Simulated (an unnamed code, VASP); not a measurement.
**One calculation of C, two programs**

```
C
1.0
     2.51598    0.00000    0.00000
    -1.25799    2.17890    0.00000
     0.00000    0.00000    4.19072
C
4
Cartesian
  0.0000 1.4526 0.2633
  1.2580 0.7263 2.3587
  0.0000 1.4526 1.8321
  1.2580 0.7263 3.9274
```

Alike in both runs: task single point; functional LDA; k mesh 13 × 13 × 7; occupations fermi-dirac, width 0.05 eV; no spin polarisation.

```csv
,VASP,unnamed code
version,VASP 6.6.1,unnamed code
potentials or method,"VASP PAW LDA potentials, release 64 (C), cutoff 520 eV","plane waves (420 eV) with PAW, scalar-relativistic"
valence electrons in the cell,16,16
```

```csv
,VASP,unnamed code,unnamed code less VASP
gap on the k mesh at the Fermi level (eV),3.27,3.28,+0.013
pressure (GPa),-15.7,-17.1,-1.39
"traceless stress, the component that is largest in VASP (GPa)",-0.24,-0.17,+0.065
```

LDA's correlation is that of Perdew and Zunger in VASP and of Perdew and Wang (1992) in the unnamed code.
